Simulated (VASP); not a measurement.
# AgBr3 (I4/mmm) in VASP: further runs

AgBr3 is run at these levels: PBE; tasks: single point.

Everything below comes from runs of VASP 6.6.1. Logs are shortened: lines on timing, memory, paths and dates and some standing lists are left out, and cuts for length are marked.

### 1 The cell of the first run

Symmetry: I4/mmm, No. 139, tetragonal system. The conventional cell has a = 4.604 Å, b = 4.604 Å, c = 10.283 Å, α = 90.00°, β = 90.00°, γ = 90.00°. Within 4.3 Å of Ag (site symmetry 4/mmm) lie 12 Br at 3.26 to 3.45 Å. Br (site symmetry 4/mmm) has 4 Ag at 3.26 Å and 8 Br at 3.45 Å within 4.3 Å. Br (site symmetry -4m2) has 8 Br at 3.26 to 3.45 Å and 4 Ag at 3.45 Å within 4.3 Å.

### 2 Single point, PBE

Contents of INCAR:

```
SYSTEM = AgBr3
  PREC = Accurate
  ENCUT = 520
  EDIFF = 1E-6
  ISMEAR = 0
  SIGMA = 0.1
  LREAL = .False.
  LASPH = .True.
  NELM = 100
  ALGO = Normal
  ISIF = 2
  LWAVE = .False.
  LCHARG = .True.
  GGA = PE
  LELF = .True.
  LVHAR = .True.
  NBANDS = 24
```

Contents of KPOINTS:

```
regular mesh
0
Gamma
  6 6 6
  0 0 0
```

Contents of POSCAR:

```
AgBr3
1.0
   -2.3017763965      2.3017763965      5.1416303922
    2.3017763965     -2.3017763965      5.1416303922
    2.3017763965      2.3017763965     -5.1416303922
Ag Br
1 3
Direct
    0.0000000000      0.0000000000      0.0000000000
    0.5000000000      0.5000000000      0.0000000000
    0.2500000000      0.7500000000      0.5000000000
    0.7500000000      0.2500000000      0.5000000000
```

Potentials or basis: VASP PAW PBE potentials, release 64 (Ag, Br).

On the command line:

```sh
$ cat potpaw_PBE.64/Ag/POTCAR potpaw_PBE.64/Br/POTCAR > POTCAR
$ mpirun -np 1 vasp_std > vasp.out
```

OUTCAR:

```text
SYSTEM = AgBr3
   PREC = Accurate
   ENCUT = 520
   EDIFF = 1E-6
   ISMEAR = 0
   LREAL = .False.
   LASPH = .True.
   NELM = 100
   ISIF = 2
   GGA = PE

 ion  position               nearest neighbor table
   1  0.000  0.000  0.000-
   2  0.500  0.500  0.000-
   3  0.250  0.750  0.500-
   4  0.750  0.250  0.500-

  LATTYP: Found a body centered tetragonal cell.
 ALAT       =     4.6035527930
 C/A-ratio  =     2.2337662338

  Lattice vectors:

 A1 = (  -2.3017763965,   2.3017763965,   5.1416303922)
 A2 = (   2.3017763965,  -2.3017763965,   5.1416303922)
 A3 = (   2.3017763965,   2.3017763965,  -5.1416303922)

Analysis of symmetry for initial positions (statically):
=====================================================================
 Subroutine PRICEL returns:
 Original cell was already a primitive cell.

 Routine SETGRP: Setting up the symmetry group for a
 body centered tetragonal supercell.

 Subroutine GETGRP returns: Found 16 space group operations
 (whereof 16 operations were pure point group operations)
 out of a pool of 16 trial point group operations.

The static configuration has the point symmetry D_4h.

Analysis of symmetry for dynamics (positions and initial velocities):
=====================================================================
 Subroutine PRICEL returns:
 Original cell was already a primitive cell.

 Routine SETGRP: Setting up the symmetry group for a
 body centered tetragonal supercell.

 Subroutine GETGRP returns: Found 16 space group operations
 (whereof 16 operations were pure point group operations)
 out of a pool of 16 trial point group operations.

The dynamic configuration has the point symmetry D_4h.

 Subroutine INISYM returns: Found 16 space group operations
 (whereof 16 operations are pure point group operations),
 and found     1 'primitive' translations

----------------------------------------------------------------------------------------

                                     Primitive cell

  volume of cell :     108.9650

  direct lattice vectors                    reciprocal lattice vectors
    -2.301776397  2.301776397  5.141630392     0.000000000  0.217223533  0.097245419
     2.301776397 -2.301776397  5.141630392     0.217223533  0.000000000  0.097245419
     2.301776397  2.301776397 -5.141630392     0.217223533  0.217223533  0.000000000

  length of vectors
     6.085450867  6.085450867  6.085450867     0.237997341  0.237997341  0.307200466

  position of ions in fractional coordinates (direct lattice)
     0.000000000  0.000000000  0.000000000
     0.500000000  0.500000000  0.000000000
     0.250000000  0.750000000  0.500000000
     0.750000000  0.250000000  0.500000000

  ion indices of the primitive-cell ions
   primitive index   ion index
                 1           1
                 2           2
                 3           3
                 4           4

----------------------------------------------------------------------------------------

 KPOINTS: regular mesh

Automatic generation of k-mesh.
 Grid dimensions read from file:
 generate k-points for:    6    6    6

 Generating k-lattice:

  Cartesian coordinates                     Fractional coordinates (reciprocal lattice)
     0.000000000  0.036203922  0.016207570     0.166666667  0.000000000 -0.000000000
     0.036203922  0.000000000  0.016207570     0.000000000  0.166666667 -0.000000000
     0.036203922  0.036203922  0.000000000     0.000000000  0.000000000  0.166666667

  Length of vectors
     0.039666224  0.039666224  0.051200078

  Shift w.r.t. Gamma in fractional coordinates (k-lattice)
     0.000000000  0.000000000  0.000000000

 Subroutine IBZKPT returns following result:
 ===========================================

 Found     30 irreducible k-points:

 Following reciprocal coordinates:
            Coordinates               Weight
  0.000000  0.000000  0.000000      1.000000
  0.166667  0.000000 -0.000000      8.000000
  0.333333 -0.000000  0.000000      8.000000
  0.500000  0.000000 -0.000000      4.000000
  0.166667  0.166667 -0.000000      8.000000
  0.333333  0.166667  0.000000     16.000000
[... 16 lines left out ...]
 -0.333333 -0.333333  0.166667      8.000000
 -0.166667 -0.333333  0.166667      8.000000
 [... further k-points ...]
   k-points           NKPTS =     30   k-points in BZ     NKDIM =     30   number of bands    NBANDS=     24
   number of dos      NEDOS =    301   number of ions     NIONS =      4
   total plane-waves  NPLWV = 110592
   dimension x,y,z NGX =    48 NGY =   48 NGZ =   48
   dimension x,y,z NGXF=    96 NGYF=   96 NGZF=   96
   ions per type =               1   3
   NGX,Y,Z   is equivalent  to a cutoff of  13.11, 13.11, 13.11 a.u.
   NGXF,Y,Z  is equivalent  to a cutoff of  26.23, 26.23, 26.23 a.u.
 SYSTEM =  AgBr3
   PREC   = accura    normal or accurate (medium, high low for compatibility)
   ISTART =      0    job   : 0-new  1-cont  2-samecut
   ICHARG =      2    charge: 1-file 2-atom 10-const
   ISPIN  =      1    spin polarized calculation?
   LNONCOLLINEAR =      F non collinear calculations
   LSORBIT =      F    spin-orbit coupling
   LASPH  =      T    aspherical Exc in radial PAW
   ENCUT  =  520.0 eV  38.22 Ry    6.18 a.u.  11.31 11.31 11.31*2*pi/ulx,y,z
   NELM   =    100;   NELMIN=  2; NELMDL= -5     # of ELM steps
   EDIFF  = 0.1E-05   stopping-criterion for ELM
   LREAL  =      F    real-space projection
   EDIFFG = 0.1E-04   stopping-criterion for IOM
   NSW    =      0    number of steps for IOM
   IBRION =     -1    ionic relax: 0-MD 1-quasi-New 2-CG
   NFREE  =      0    steps in history (QN), initial steepest desc. (CG)
   ISIF   =      2    stress and relaxation
   ISYM   =      2    0-nonsym 1-usesym 2-fastsym
   POTIM  = 0.5000    time-step for ionic-motion
   TEBEG  =    0.0;   TEEND  =   0.0 temperature during run
   PSTRESS=    0.0 pullay stress
   NELECT =      32.0000    total number of electrons
   NUPDOWN=      -1.0000    fix difference up-down
   EMIN   =  10.00;   EMAX   =-10.00  energy-range for DOS
   EFERMI =   0.00;   METHOD = LEGACY
   ISMEAR =     0;   SIGMA  =   0.10  broadening in eV -4-tet -1-fermi 0-gaus
   EFERMI_NEDOS =   21; number of points for ismear=-14 and -15
   IALGO  =     38    algorithm
   IMIX   =      4    mixing-type and parameters
     AMIX     =   0.40;   BMIX     =  1.00
     AMIX_MAG =   1.60;   BMIX_MAG =  1.00
  volume/ion in A,a.u.               =      27.24       183.83
  Fermi-wavevector in a.u.,A,eV,Ry     =   1.088168  2.056339 16.110777  1.184109
  Thomas-Fermi vector in A             =   2.224343
   LORBIT       =      0    0 simple, 1 ext, 2 COOP (PROOUT), +10 PAW based schemes
   GGA     = PE    functional components
   LHFCALC =     F    Hartree Fock is set to
   AEXX    =    0.0000 exact exchange contribution
   IVDW    =     0    specifies the selected vdW correction
   LEPSILON=     F    determine dielectric tensor
   LRPA    =     F    only Hartree local field effects (RPA)
 non-spin polarized calculation
 Gauss-broadening in eV      SIGMA  =   0.10
  energy-cutoff  :      520.00
  volume of cell :      108.97
 maximum number of plane-waves:      2951
 NGX is ok and might be reduce to    48

 number of electron      31.9999997 magnetization

 Free energy of the ion-electron system (eV)
  ---------------------------------------------------
  ext. energy  EPLUGINS =         0.00000000
  ---------------------------------------------------
  free energy    TOTEN  =        -6.24425350 eV

  energy without entropy =       -6.20270153  energy(sigma->0) =       -6.22347751

 E-fermi :   1.6294     XC(G=0):  -9.2088

 val. band max:        1.6273251754   @ k =  -0.3333   0.5000   0.1667
 cond. band min:       1.6458088063   @ k =   0.5000   0.1667  -0.0000
 fundamental gap:      0.0184836309
 Fermi energy:         1.6294368054

 k-point     1 :       0.0000    0.0000    0.0000
  band No.  band energies     occupation
      1     -13.1513      2.00000
      2     -11.6967      2.00000
      3     -11.6100      2.00000
      4      -1.9129      2.00000
      5      -1.6624      2.00000
      6      -1.6624      2.00000
[... 16 lines left out ...]
     23      10.7179      0.00000
     24      11.3978      0.00000

 k-point     2 :       0.1667    0.0000   -0.0000
  band No.  band energies     occupation
      1     -13.0550      2.00000
      2     -11.7893      2.00000
      3     -11.6309      2.00000
      4      -1.9369      2.00000
      5      -1.5528      2.00000
      6      -1.4468      2.00000
[... 16 lines left out ...]
     23      11.0992      0.00000
     24      11.4366      0.00000

 k-point     3 :       0.3333   -0.0000    0.0000
  band No.  band energies     occupation
      1     -12.7903      2.00000
      2     -12.0482      2.00000
      3     -11.6722      2.00000
      4      -1.9091      2.00000
      5      -1.5094      2.00000
      6      -1.3718      2.00000
[... 16 lines left out ...]
     23      11.4961      0.00000
     24      12.2724      0.00000

 k-point     4 :       0.5000    0.0000   -0.0000
  band No.  band energies     occupation
      1     -12.4743      2.00000
      2     -12.3627      2.00000
      3     -11.6921      2.00000
      4      -2.0618      2.00000
      5      -1.3875      2.00000
      6      -1.2664      2.00000
[... 16 lines left out ...]
     23      12.2432      0.00000
     24      12.2721      0.00000

 k-point     5 :       0.1667    0.1667   -0.0000
  band No.  band energies     occupation
      1     -12.9460      2.00000
      2     -11.8645      2.00000
      3     -11.6803      2.00000
      4      -1.9914      2.00000
      5      -1.6850      2.00000
      6      -1.1705      2.00000
[... 451 lines left out ...]
 k-point    22 :      -0.1667    0.5000    0.1667
  band No.  band energies     occupation
      1     -12.7068      2.00000
      2     -12.0930      2.00000
      3     -11.7374      2.00000
      4      -1.9546      2.00000
      5      -1.4507      2.00000
      6      -1.3685      2.00000
[... 16 lines left out ...]
     23      11.4504      0.00000
     24      11.7960      0.00000

 k-point    23 :      -0.3333   -0.3333    0.1667
  band No.  band energies     occupation
      1     -12.8548      2.00000
      2     -11.8703      2.00000
      3     -11.8047      2.00000
      4      -2.0675      2.00000
      5      -1.5147      2.00000
      6      -1.1265      2.00000
[... 16 lines left out ...]
     23      10.8057      0.00000
     24      10.8226      0.00000

 k-point    24 :      -0.1667   -0.3333    0.1667
  band No.  band energies     occupation
      1     -12.9784      2.00000
      2     -11.8063      2.00000
      3     -11.7288      2.00000
      4      -1.7122      2.00000
      5      -1.6269      2.00000
      6      -1.5883      2.00000
[... 16 lines left out ...]
     23      10.5864      0.00000
     24      11.3158      0.00000

 [... further k-points ...]

------------------------ aborting loop because EDIFF is reached ----------------------------------------

  FORCE on cell =-STRESS in cart. coord.  units (eV):
  Direction    XX          YY          ZZ          XY          YZ          ZX
  --------------------------------------------------------------------------------------
  -------------------------------------------------------------------------------------
  Total       -1.9993674     -1.9993674      1.4727778      0.0000000      0.0000000      0.0000000
  in kB      -29.3978846    -29.3978846     21.6551250      0.0000000      0.0000000      0.0000000
  external PRESSURE =     -12.3802147 kB  Pullay stress =       0.0000000 kB

 VOLUME and BASIS-vectors are now :
 -----------------------------------------------------------------------------
  energy-cutoff  :      520.00
  volume of cell :      108.97
      direct lattice vectors                 reciprocal lattice vectors
    -2.301776397  2.301776397  5.141630392     0.000000000  0.217223533  0.097245419
     2.301776397 -2.301776397  5.141630392     0.217223533  0.000000000  0.097245419
     2.301776397  2.301776397 -5.141630392     0.217223533  0.217223533  0.000000000

 POSITION                                       TOTAL-FORCE (eV/Angst)
 -----------------------------------------------------------------------------------
      0.00000      0.00000      0.00000        -0.000000     -0.000000     -0.000000
      0.00000      0.00000      5.14163        -0.000000     -0.000000     -0.000000
      2.30178      0.00000      2.57082         0.000000      0.000000     -0.000000
      0.00000      2.30178      2.57082         0.000000     -0.000000      0.000000
 -----------------------------------------------------------------------------------
    total drift:                                0.000000     -0.000000      0.000000

  FREE ENERGIE OF THE ION-ELECTRON SYSTEM (eV)
  ---------------------------------------------------
  free  energy   TOTEN  =        -6.2442535008 eV

  energy  without entropy=       -6.2027015285  energy(sigma->0) =       -6.22347751
```

It took 53 s on 1 thread of Intel Xeon 6975P-C (Granite Rapids), shared host; peak memory 0.35 GiB.

Results:

```
Free energy            : -6.2443 eV
Pressure               : -1.2 GPa
Band gap on the k mesh : zero (bands 16 and 17 overlap by 0.59 eV)
```

Stress tensor (GPa, compression positive):
```
-2.94  0.00  0.00
 0.00 -2.94  0.00
 0.00  0.00  2.17
```

Caveat: the stress differs along the axes, from -3 to 2 GPa.

### 3 Single point, PBE

This run uses another cell than the first one, of 33.85 Å³/atom.

Contents of INCAR:

```
  PREC = Accurate
  ENCUT = 520
  EDIFF = 1E-7
  ISMEAR = 0
  SIGMA = 0.1
  LREAL = F
  LASPH = T
  NELM = 100
  ALGO = Normal
  ISIF = 2
  LWAVE = F
  LCHARG = F
  GGA = PE
  NBANDS = 24
```

Contents of KPOINTS:

```
regular mesh
0
Gamma
  14 14 14
```

Contents of POSCAR:

```
AgBr3
1.0
   -2.0002569452      2.0002569452      8.4604777569
    2.0002569452     -2.0002569452      8.4604777569
    2.0002569452      2.0002569452     -8.4604777569
Ag Br
1 3
Direct
    0.0000000000      0.0000000000      0.0000000000
    0.5000000000      0.5000000000      0.0000000000
    0.2500000000      0.7500000000      0.5000000000
    0.7500000000      0.2500000000      0.5000000000
```

Potentials or basis: VASP PAW PBE potentials, release 64 (Ag, Br).

On the command line:

```sh
$ cat potpaw_PBE.64/Ag/POTCAR potpaw_PBE.64/Br/POTCAR > POTCAR
$ mpirun -np 1 vasp_std > vasp.out
```

Run time: 30 min. Hardware: 1 thread of Intel Xeon 6975P-C (Granite Rapids), shared host; peak memory 1.1 GiB.

The run converged. Its results:

| Property | Result |
| --- | --- |
| Free energy | -7.7549 eV |
| Pressure | 0.0 GPa |
| Band gap on the k mesh | zero (bands 16 and 17 overlap by 2.32 eV) |

Levels at points of the mesh, in eV from the Fermi level:
| k point | band 12 | band 13 | band 14 | band 15 | band 16 | band 17 | band 18 | band 19 | band 20 | band 21 |
| --- | --- | --- | --- | --- | --- | --- | --- | --- | --- | --- |
| (0.00, 0.00, 0.00) | -2.19 | -2.19 | -2.18 | -0.73 | 0.85 | 0.85 | 0.93 | 5.25 | 5.77 | 6.09 |
| (0.50, 0.00, 0.00) | -2.56 | -2.41 | -2.39 | -2.05 | -1.27 | 0.12 | 4.45 | 4.94 | 5.11 | 7.59 |
| (0.50, 0.50, 0.00) | -2.54 | -2.09 | -2.08 | -1.74 | 1.55 | 1.86 | 1.86 | 5.73 | 6.43 | 7.46 |
| (0.50, 0.50, 0.50) | -2.38 | -2.19 | -2.19 | -0.73 | 0.85 | 0.85 | 1.11 | 4.78 | 5.33 | 7.81 |

The gap in the log of VASP goes by the Fermi energy; the results here count the filled bands.